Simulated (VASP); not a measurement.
# CdClF in VASP: settings compared

CdClF is run at these levels: PBE, r2SCAN; tasks: single point.

Everything below comes from runs of VASP 6.6.1. Logs are shortened: lines on timing, memory, paths and dates and some standing lists are left out, and cuts for length are marked.

**1. The cell of the first run**

The cell holds a slab with vacuum, 3 atoms: a = 3.662 Å, b = 3.662 Å, c = 28.902 Å, α = 90.00°, β = 90.00°, γ = 120.00°.

**2. Single point, PBE**

File INCAR:

```
  ALGO = Normal
  DIPOL = 0.5 0.5 0.311
  EDIFF = 1E-6
  ENCUT = 520
  GGA = PE
  IDIPOL = 3
  ISIF = 2
  ISMEAR = 0
  LASPH = T
  LCHARG = F
  LDIPOL = T
  LREAL = F
  LWAVE = F
  NBANDS = 20
  NELM = 100
  PREC = Accurate
  SIGMA = 0.01
```

File KPOINTS:

```
k-points
0
Gamma
  12 12 1
```

File POSCAR:

```
CdClF
1.0
    3.6618280218      0.0000000000      0.0000000000
   -1.8309140109      3.1712360912      0.0000000000
    0.0000000000      0.0000000000     28.9016170456
Cd F Cl
1 1 1
Direct
    0.0000000000      0.0000000000      0.3181696849
    0.3333333333      0.6666666667      0.3500716307
    0.6666666667      0.3333333333      0.2659624681
```

Potentials or basis: VASP PAW PBE potentials, release 64 (Cd, F, Cl).

On the command line:

```sh
$ cat potpaw_PBE.64/Cd/POTCAR potpaw_PBE.64/F/POTCAR potpaw_PBE.64/Cl/POTCAR > POTCAR
$ mpirun -np 1 vasp_std > vasp.out
```

OUTCAR:

```text
EDIFF = 1E-6
   ENCUT = 520
   GGA = PE
   ISIF = 2
   ISMEAR = 0
   LASPH = T
   LREAL = F
   NELM = 100
   PREC = Accurate

 ion  position               nearest neighbor table
   1  0.000  0.000  0.318-   2 2.31   2 2.31   2 2.31   3 2.60   3 2.60   3 2.60
   2  0.333  0.667  0.350-   1 2.31   1 2.31   1 2.31
   3  0.667  0.333  0.266-   1 2.60   1 2.60   1 2.60

  LATTYP: Found a hexagonal cell.
 ALAT       =     3.6618280218
 C/A-ratio  =     7.8926746077

  Lattice vectors:

 A1 = (   3.6618280218,   0.0000000000,   0.0000000000)
 A2 = (  -1.8309140109,   3.1712360912,   0.0000000000)
 A3 = (   0.0000000000,   0.0000000000,  28.9016170456)

Analysis of symmetry for initial positions (statically):
=====================================================================
 Subroutine PRICEL returns:
 Original cell was already a primitive cell.

 Routine SETGRP: Setting up the symmetry group for a
 hexagonal supercell.

 Subroutine GETGRP returns: Found  6 space group operations
 (whereof  6 operations were pure point group operations)
 out of a pool of 24 trial point group operations.

The static configuration has the point symmetry C_3v.

Analysis of symmetry for dynamics (positions and initial velocities):
=====================================================================
 Subroutine PRICEL returns:
 Original cell was already a primitive cell.

 Routine SETGRP: Setting up the symmetry group for a
 hexagonal supercell.

 Subroutine GETGRP returns: Found  6 space group operations
 (whereof  6 operations were pure point group operations)
 out of a pool of 24 trial point group operations.

The dynamic configuration has the point symmetry C_3v.

 Subroutine INISYM returns: Found  6 space group operations
 (whereof  6 operations are pure point group operations),
 and found     1 'primitive' translations

----------------------------------------------------------------------------------------

                                     Primitive cell

  volume of cell :     335.6206

  direct lattice vectors                    reciprocal lattice vectors
     3.661828022  0.000000000  0.000000000     0.273087647  0.157667227  0.000000000
    -1.830914011  3.171236091  0.000000000     0.000000000  0.315334454  0.000000000
     0.000000000  0.000000000 28.901617046     0.000000000  0.000000000  0.034600140

[... 82 lines left out ...]
   NSW    =      0    number of steps for IOM
   IBRION =     -1    ionic relax: 0-MD 1-quasi-New 2-CG
   NFREE  =      0    steps in history (QN), initial steepest desc. (CG)
   ISIF   =      2    stress and relaxation
   ISYM   =      2    0-nonsym 1-usesym 2-fastsym
   POTIM  = 0.5000    time-step for ionic-motion
   TEBEG  =    0.0;   TEEND  =   0.0 temperature during run
   PSTRESS=    0.0 pullay stress
   NELECT =      26.0000    total number of electrons
   NUPDOWN=      -1.0000    fix difference up-down
   EMIN   =  10.00;   EMAX   =-10.00  energy-range for DOS
   EFERMI =   0.00;   METHOD = LEGACY
   ISMEAR =     0;   SIGMA  =   0.01  broadening in eV -4-tet -1-fermi 0-gaus
   EFERMI_NEDOS =   21; number of points for ismear=-14 and -15
   IALGO  =     38    algorithm
   IMIX   =      4    mixing-type and parameters
     AMIX     =   0.40;   BMIX     =  1.00
     AMIX_MAG =   1.60;   BMIX_MAG =  1.00
  volume/ion in A,a.u.               =     111.87       754.96
  Fermi-wavevector in a.u.,A,eV,Ry     =   0.697884  1.318809  6.626604  0.487042
  Thomas-Fermi vector in A             =   1.781334
   LORBIT       =      0    0 simple, 1 ext, 2 COOP (PROOUT), +10 PAW based schemes
   GGA     = PE    functional components
   LHFCALC =     F    Hartree Fock is set to
   AEXX    =    0.0000 exact exchange contribution
   IVDW    =     0    specifies the selected vdW correction
   LEPSILON=     F    determine dielectric tensor
   LRPA    =     F    only Hartree local field effects (RPA)
 non-spin polarized calculation
 Gauss-broadening in eV      SIGMA  =   0.01
  energy-cutoff  :      520.00
  volume of cell :      335.62
 maximum number of plane-waves:      9093
 NGX is ok and might be reduce to    28
   NGX = 13   NGY = 13   NGZ =107

 dipolmoment           0.000000      0.000000      0.000002 electrons x Angstroem

 number of electron      26.0000000 magnetization

 dipolmoment           0.000000      0.000000     -0.040175 electrons x Angstroem

 Free energy of the ion-electron system (eV)
  ---------------------------------------------------
  ext. energy  EPLUGINS =         0.00000000
  ---------------------------------------------------
  free energy    TOTEN  =        -9.07143766 eV

  energy without entropy =       -9.07143766  energy(sigma->0) =       -9.07143766

 E-fermi :  -6.3056     XC(G=0):  -1.9323

 val. band max:       -6.3586922816   @ k =   0.0000   0.0000   0.0000
 cond. band min:      -3.1656594636   @ k =   0.0000   0.0000   0.0000
 fundamental gap:      3.1930328180
 Fermi energy:        -6.3055723913

 k-point     1 :       0.0000    0.0000    0.0000
  band No.  band energies     occupation
      1     -27.4450      2.00000
      2     -19.8320      2.00000
      3     -12.9415      2.00000
      4     -12.9415      2.00000
      5     -12.6341      2.00000
      6     -12.2635      2.00000
[... 426 lines left out ...]
     19       4.7955      0.00000
     20       5.1524      0.00000

------------------------ aborting loop because EDIFF is reached ----------------------------------------

 vacuum level on the upper side and lower side of the slab       (xc-potential included)        -0.449         0.146

  FORCE on cell =-STRESS in cart. coord.  units (eV):
  Direction    XX          YY          ZZ          XY          YZ          ZX
  --------------------------------------------------------------------------------------
  -------------------------------------------------------------------------------------
  Total        1.1634506      1.1634506      0.5928778      0.0000000      0.0000000     -0.0000000
  in kB        5.5540511      5.5540511      2.8302649      0.0000000      0.0000000     -0.0000000
  external PRESSURE =       4.6461224 kB  Pullay stress =       0.0000000 kB

 VOLUME and BASIS-vectors are now :
 -----------------------------------------------------------------------------
  energy-cutoff  :      520.00
  volume of cell :      335.62
      direct lattice vectors                 reciprocal lattice vectors
     3.661828022  0.000000000  0.000000000     0.273087647  0.157667227  0.000000000
    -1.830914011  3.171236091  0.000000000     0.000000000  0.315334454  0.000000000
     0.000000000  0.000000000 28.901617046     0.000000000  0.000000000  0.034600140

 POSITION                                       TOTAL-FORCE (eV/Angst)
 -----------------------------------------------------------------------------------
      0.00000      0.00000      9.19562         0.000000     -0.000000     -0.041879
     -0.00000      2.11416     10.11764        -0.000000      0.000000      0.292735
      1.83091      1.05708      7.68675         0.000000     -0.000000     -0.250857
 -----------------------------------------------------------------------------------
    total drift:                                0.000000     -0.000000      0.001542

  FREE ENERGIE OF THE ION-ELECTRON SYSTEM (eV)
  ---------------------------------------------------
  free  energy   TOTEN  =        -9.0714376584 eV

  energy  without entropy=       -9.0714376584  energy(sigma->0) =       -9.07143766

 vacuum level on the upper side and lower side of the slab         0.780         1.394
```

stdout:

```text
POSCAR found type information on POSCAR CdF Cl
 POSCAR found :  3 types and       3 ions
 scaLAPACK will be used
 LDA part: xc-table for (Slater+PW92), standard interpolation
 POSCAR, INCAR and KPOINTS ok, starting setup
 FFT: planning ... GRIDC
 FFT: planning ... GRID_SOFT
 FFT: planning ... GRID
 WAVECAR not read
 entering main loop
```

It took 2.6 min on 1 thread of Intel Xeon Platinum 8259CL at 2.50GHz (Skylake/Cascade Lake), shared host; peak memory 0.47 GiB.

What came out:

- Free energy: -9.0714 eV
- Largest force: 0.293 eV/Å
- Band gap on the k mesh: 3.19 eV

Forces on the atoms (eV/Å):
```
Cd   0.000  0.000 -0.042
F    0.000  0.000  0.293
Cl   0.000  0.000 -0.251
```

**3. Single point, r2SCAN**

POSCAR is that of step 2.

File INCAR.step1:

```
SYSTEM = CdClF
PREC = Accurate ; ENCUT = 520
ISMEAR = 0 ; SIGMA = 0.01
LREAL = .False. ; LASPH = .True.
NELM = 80 ; LDIPOL = .True.
IDIPOL = 3 ; DIPOL = 0.5 0.5 0.311
NBANDS = 20 ; GGA = PE
ALGO = Normal ; EDIFF = 1E-4
LWAVE = .True. ; LCHARG = .False.
```

File INCAR.step2:

```
SYSTEM = CdClF
PREC = Accurate ; ENCUT = 520
EDIFF = 1E-7 ; ISMEAR = 0
SIGMA = 0.01 ; LREAL = .False.
LASPH = .True. ; NELM = 80
ALGO = Normal ; ISIF = 2
LWAVE = .False. ; LCHARG = .True.
LDIPOL = .True. ; IDIPOL = 3
DIPOL = 0.5 0.5 0.311 ; METAGGA = R2SCAN
LMIXTAU = .True. ; LELF = .True.
LVHAR = .True. ; LVACPOTAV = .True.
NBANDS = 20 ; ISTART = 1
```

File KPOINTS:

```
regular mesh
0
Gamma
  12 12 1
  0 0 0
```

Potentials or basis: VASP PAW PBE potentials, release 64 (Cd, F, Cl).

On the command line:

```sh
$ cat potpaw_PBE.64/Cd/POTCAR potpaw_PBE.64/F/POTCAR potpaw_PBE.64/Cl/POTCAR > POTCAR
$ cp INCAR.step1 INCAR
$ mpirun -np 1 vasp_std > vasp.out
$ cp INCAR.step2 INCAR
$ mpirun -np 1 vasp_std > vasp.out
```

OUTCAR:

```text
SYSTEM = CdClF
   PREC = Accurate
   ENCUT = 520
   EDIFF = 1E-7
   ISMEAR = 0
   LREAL = .False.
   LASPH = .True.
   NELM = 80
   ISIF = 2
   METAGGA = R2SCAN
   ISTART = 1

 ion  position               nearest neighbor table
   1  0.000  0.000  0.318-   2 2.31   2 2.31   2 2.31   3 2.60   3 2.60   3 2.60
   2  0.333  0.667  0.350-   1 2.31   1 2.31   1 2.31
   3  0.667  0.333  0.266-   1 2.60   1 2.60   1 2.60

  LATTYP: Found a hexagonal cell.
 ALAT       =     3.6618280218
 C/A-ratio  =     7.8926746077

  Lattice vectors:

 A1 = (   3.6618280218,   0.0000000000,   0.0000000000)
 A2 = (  -1.8309140109,   3.1712360912,   0.0000000000)
 A3 = (   0.0000000000,   0.0000000000,  28.9016170456)

Analysis of symmetry for initial positions (statically):
=====================================================================
 Subroutine PRICEL returns:
 Original cell was already a primitive cell.

 Routine SETGRP: Setting up the symmetry group for a
 hexagonal supercell.

 Subroutine GETGRP returns: Found  6 space group operations
 (whereof  6 operations were pure point group operations)
 out of a pool of 24 trial point group operations.

The static configuration has the point symmetry C_3v.

Analysis of symmetry for dynamics (positions and initial velocities):
=====================================================================
 Subroutine PRICEL returns:
 Original cell was already a primitive cell.

 Routine SETGRP: Setting up the symmetry group for a
 hexagonal supercell.

 Subroutine GETGRP returns: Found  6 space group operations
 (whereof  6 operations were pure point group operations)
 out of a pool of 24 trial point group operations.

The dynamic configuration has the point symmetry C_3v.

 Subroutine INISYM returns: Found  6 space group operations
 (whereof  6 operations are pure point group operations),
 and found     1 'primitive' translations

----------------------------------------------------------------------------------------

                                     Primitive cell

  volume of cell :     335.6206

  direct lattice vectors                    reciprocal lattice vectors
     3.661828022  0.000000000  0.000000000     0.273087647  0.157667227  0.000000000
    -1.830914011  3.171236091  0.000000000     0.000000000  0.315334454  0.000000000
     0.000000000  0.000000000 28.901617046     0.000000000  0.000000000  0.034600140

  length of vectors
     3.661828022  3.661828022 28.901617046     0.315334454  0.315334454  0.034600140

  position of ions in fractional coordinates (direct lattice)
     0.000000000  0.000000000  0.318169685
     0.333333333  0.666666667  0.350071631
     0.666666667  0.333333333  0.265962468

  ion indices of the primitive-cell ions
   primitive index   ion index
                 1           1
                 2           2
                 3           3

----------------------------------------------------------------------------------------

 KPOINTS: regular mesh

Automatic generation of k-mesh.
 Grid dimensions read from file:
 generate k-points for:   12   12    1

 Generating k-lattice:

  Cartesian coordinates                     Fractional coordinates (reciprocal lattice)
     0.022757304  0.013138936  0.000000000     0.083333333 -0.000000000  0.000000000
     0.000000000  0.026277871  0.000000000     0.000000000  0.083333333  0.000000000
     0.000000000  0.000000000  0.034600140     0.000000000  0.000000000  1.000000000

  Length of vectors
     0.026277871  0.026277871  0.034600140

  Shift w.r.t. Gamma in fractional coordinates (k-lattice)
     0.000000000  0.000000000  0.000000000

 Subroutine IBZKPT returns following result:
 ===========================================

 Found     19 irreducible k-points:

 Following reciprocal coordinates:
            Coordinates               Weight
  0.000000  0.000000  0.000000      1.000000
  0.083333  0.000000  0.000000      6.000000
  0.166667 -0.000000  0.000000      6.000000
  0.250000  0.000000  0.000000      6.000000
  0.333333 -0.000000  0.000000      6.000000
  0.416667  0.000000  0.000000      6.000000
[... 11 lines left out ...]
  0.333333  0.250000  0.000000     12.000000
  0.333333  0.333333  0.000000      2.000000
   k-points           NKPTS =     19   k-points in BZ     NKDIM =     19   number of bands    NBANDS=     20
   number of dos      NEDOS =    301   number of ions     NIONS =      3
   total plane-waves  NPLWV = 169344
   dimension x,y,z NGX =    28 NGY =   28 NGZ =  216
   dimension x,y,z NGXF=    56 NGYF=   56 NGZF=  432
   ions per type =               1   1   1
   NGX,Y,Z   is equivalent  to a cutoff of  12.71, 12.71, 12.42 a.u.
   NGXF,Y,Z  is equivalent  to a cutoff of  25.42, 25.42, 24.85 a.u.
 SYSTEM =  CdClF
   PREC   = accura    normal or accurate (medium, high low for compatibility)
   ISTART =      1    job   : 0-new  1-cont  2-samecut
   ICHARG =      0    charge: 1-file 2-atom 10-const
   ISPIN  =      1    spin polarized calculation?
   LNONCOLLINEAR =      F non collinear calculations
   LSORBIT =      F    spin-orbit coupling
   LASPH  =      T    aspherical Exc in radial PAW
   ENCUT  =  520.0 eV  38.22 Ry    6.18 a.u.   6.81  6.81 53.74*2*pi/ulx,y,z
   NELM   =     80;   NELMIN=  2; NELMDL=  0     # of ELM steps
   EDIFF  = 0.1E-06   stopping-criterion for ELM
   LREAL  =      F    real-space projection
   EDIFFG = 0.1E-05   stopping-criterion for IOM
   NSW    =      0    number of steps for IOM
   IBRION =     -1    ionic relax: 0-MD 1-quasi-New 2-CG
   NFREE  =      0    steps in history (QN), initial steepest desc. (CG)
   ISIF   =      2    stress and relaxation
   ISYM   =      2    0-nonsym 1-usesym 2-fastsym
   POTIM  = 0.5000    time-step for ionic-motion
   TEBEG  =    0.0;   TEEND  =   0.0 temperature during run
   PSTRESS=    0.0 pullay stress
   NELECT =      26.0000    total number of electrons
   NUPDOWN=      -1.0000    fix difference up-down
   EMIN   =  10.00;   EMAX   =-10.00  energy-range for DOS
   EFERMI =   0.00;   METHOD = LEGACY
   ISMEAR =     0;   SIGMA  =   0.01  broadening in eV -4-tet -1-fermi 0-gaus
   EFERMI_NEDOS =   21; number of points for ismear=-14 and -15
   IALGO  =     38    algorithm
   IMIX   =      4    mixing-type and parameters
     AMIX     =   0.40;   BMIX     =  1.00
     AMIX_MAG =   1.60;   BMIX_MAG =  1.00
  volume/ion in A,a.u.               =     111.87       754.96
  Fermi-wavevector in a.u.,A,eV,Ry     =   0.697884  1.318809  6.626604  0.487042
  Thomas-Fermi vector in A             =   1.781334
   LORBIT       =      0    0 simple, 1 ext, 2 COOP (PROOUT), +10 PAW based schemes
   METAGGA = R2SCAN    functional components
   LHFCALC =     F    Hartree Fock is set to
   AEXX    =    0.0000 exact exchange contribution
   IVDW    =     0    specifies the selected vdW correction
   LEPSILON=     F    determine dielectric tensor
   LRPA    =     F    only Hartree local field effects (RPA)
 non-spin polarized calculation
 Gauss-broadening in eV      SIGMA  =   0.01
  energy-cutoff  :      520.00
  volume of cell :      335.62
 maximum number of plane-waves:      9093
 NGX is ok and might be reduce to    28
   NGX = 13   NGY = 13   NGZ =107

 number of electron      26.0000000 magnetization

 dipolmoment           0.000000      0.000000     -0.049535 electrons x Angstroem

 Free energy of the ion-electron system (eV)
  ---------------------------------------------------
  ext. energy  EPLUGINS =         0.00000000
  ---------------------------------------------------
  free energy    TOTEN  =       -34.62031299 eV

  energy without entropy =      -34.62031299  energy(sigma->0) =      -34.62031299

 E-fermi :  -6.6600     XC(G=0):  -1.8744

 val. band max:       -6.7010285075   @ k =   0.0000   0.0000   0.0000
 cond. band min:      -2.9498517092   @ k =   0.0000   0.0000   0.0000
 fundamental gap:      3.7511767983
 Fermi energy:        -6.6599688908

 k-point     1 :       0.0000    0.0000    0.0000
  band No.  band energies     occupation
      1     -29.0943      2.00000
      2     -20.7460      2.00000
      3     -13.4559      2.00000
      4     -13.4558      2.00000
      5     -13.1382      2.00000
      6     -12.7635      2.00000
[... 426 lines left out ...]
     19       5.3223      0.00000
     20       5.5488      0.00000

------------------------ aborting loop because EDIFF is reached ----------------------------------------

 vacuum level on the upper side and lower side of the slab       (xc-potential included)        -0.261         0.237

  FORCE on cell =-STRESS in cart. coord.  units (eV):
  Direction    XX          YY          ZZ          XY          YZ          ZX
  --------------------------------------------------------------------------------------
  -------------------------------------------------------------------------------------
  Total        0.2164132      0.2164132      0.0949540      0.0000000      0.0000000     -0.0000000
  in kB        1.0331080      1.0331080      0.4532888      0.0000000      0.0000000     -0.0000000
  external PRESSURE =       0.8398349 kB  Pullay stress =       0.0000000 kB

 VOLUME and BASIS-vectors are now :
 -----------------------------------------------------------------------------
  energy-cutoff  :      520.00
  volume of cell :      335.62
      direct lattice vectors                 reciprocal lattice vectors
     3.661828022  0.000000000  0.000000000     0.273087647  0.157667227  0.000000000
    -1.830914011  3.171236091  0.000000000     0.000000000  0.315334454  0.000000000
     0.000000000  0.000000000 28.901617046     0.000000000  0.000000000  0.034600140

 POSITION                                       TOTAL-FORCE (eV/Angst)
 -----------------------------------------------------------------------------------
      0.00000      0.00000      9.19562        -0.000000     -0.000000     -0.007741
     -0.00000      2.11416     10.11764         0.000000      0.000000      0.065343
      1.83091      1.05708      7.68675         0.000000      0.000000     -0.057603
 -----------------------------------------------------------------------------------
    total drift:                               -0.000003      0.000002     -0.005478

  FREE ENERGIE OF THE ION-ELECTRON SYSTEM (eV)
  ---------------------------------------------------
  free  energy   TOTEN  =       -34.6203129905 eV

  energy  without entropy=      -34.6203129905  energy(sigma->0) =      -34.62031299

 vacuum level on the upper side and lower side of the slab         0.853         1.625
```

It took 16 min on 1 thread of Intel Xeon Platinum 8259CL at 2.50GHz (Skylake/Cascade Lake), shared host; peak memory 0.53 GiB.

Results:

| Property | Result |
| --- | --- |
| Free energy | -34.6203 eV |
| Largest force | 0.065 eV/Å |
| Band gap on the k mesh | 3.75 eV |
| Ionisation potential of the upper face | 7.55 eV |

Forces on the atoms (eV/Å):
```
Cd   0.000  0.000 -0.008
F    0.000  0.000  0.065
Cl   0.000  0.000 -0.058
```

Caveat: the PAW data sets were made with another functional, which shifts forces and pressure a little.
